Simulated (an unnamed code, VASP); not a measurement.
**One calculation of Zr2BeS4, two programs**

INCAR

```
ALGO = Normal ; EDIFF = 1E-6
EDIFFG = -0.08 ; ENCUT = 600
GGA = PE ; IBRION = 2
ISIF = 3 ; ISMEAR = 0
LASPH = T ; LCHARG = F
LREAL = F ; LWAVE = F
NELM = 60 ; NSW = 36
PREC = Accurate ; SIGMA = 0.15
```

File KPOINTS:

```
k-points
0
Gamma
  2 2 3
```

POSCAR

```
Zr2BeS4
1.0
    5.6806669800      0.0000000000      0.0000000000
    0.0000000000      5.6806669800      0.0000000000
    0.0000000000      0.0000000000      4.8070999700
Zr Be S
2 1 4
Direct
    0.0000000000      0.0000000000      0.7434395000
    0.0000000000      0.0000000000      0.2565605000
    0.5000000000      0.5000000000      0.5000000000
    0.2178455400      0.2178455400      0.0000000000
    0.7821544600      0.7821544600      0.0000000000
    0.7821544600      0.2178455400      0.0000000000
    0.2178455400      0.7821544600      0.0000000000
```

Input for the unnamed code:

```yaml
crystal:
  lattice:
    - [5.68066698, 0.0, 0.0]
    - [0.0, 5.68066698, 0.0]
    - [0.0, 0.0, 4.80709997]
  atoms:
    - { symbol: Zr, position: [0.0, 0.0, 0.7434395] }
    - { symbol: Zr, position: [0.0, 0.0, 0.2565605] }
    - { symbol: Be, position: [0.5, 0.5, 0.5] }
    - { symbol: S, position: [0.21784554, 0.21784554, 0.0] }
    - { symbol: S, position: [0.78215446, 0.78215446, 0.0] }
    - { symbol: S, position: [0.78215446, 0.21784554, 0.0] }
    - { symbol: S, position: [0.21784554, 0.78215446, 0.0] }
basis:
  ecutwfc: 420
kpoints:
  mp_grid: { grid: [2, 2, 3] }
hamiltonian:
  xc: pbe
scf:
  occupations: { method: gaussian, width: 0.15 }
  lower_state_search: "off"
output:
  forces: true
  stress: true
  eigenvalues: true
relax:
  adjacent_minimum: "off"
  f_tol: 0.08
  max_steps: 16
  cell: { stress_tol: 0.8 }
```

Alike in both runs: task relaxation of cell and atoms; functional PBE; k mesh 2 × 2 × 3; occupations gaussian, width 0.15 eV; no spin polarisation.

```csv
,VASP,unnamed code
version,VASP 6.6.1,unnamed code
potentials or method,"VASP PAW PBE potentials, release 64 (Zr_sv, Be, S), cutoff 600 eV","scalar-relativistic, plane waves, PAW"
valence electrons in the cell,50,50
```

The unnamed code gave:

* gap on the k mesh at the Fermi level, each at its own relaxed structure (eV): none
* relaxed volume (Å³/atom): 23.92
* relaxed length of the cell vector where the two differ most in proportion (Å): 5.119

Question: What did VASP give for the same quantities?

Answer: gap on the k mesh at the Fermi level, each at its own relaxed structure (eV): none; relaxed volume (Å³/atom): 31.15; relaxed length of the cell vector where the two differ most in proportion (Å): 6.024.

A gap of «none» marks a metal or a gap that the smearing closes. One of these differences is far larger than is usual between the two programs; its cause wasn't traced.

The k mesh is coarse, so the values compare programs but aren't converged. Noted on VASP's run: the volume moved by over 15 %.

Cost of the runs:

|  | unnamed code | VASP |
| --- | --- | --- |
| wall time | 38 s | not given |
| run on | 1 thread | 1 core |
| processor | Arm Neoverse V1 | Intel Xeon 8259CL |
| launch command | `dft run input.yaml --threads 1 --pin off --max-ram 2560MiB --backend cpu --events-out ev --progress --plain --runs-dir out` | `mpirun -np 1 vasp_std > vasp.out` |

Each run was timed once on a shared host, so it is rough. The unnamed code's time covers its whole relaxation, of 13 steps. The unnamed code was a development build. These times show the scale of the cost.
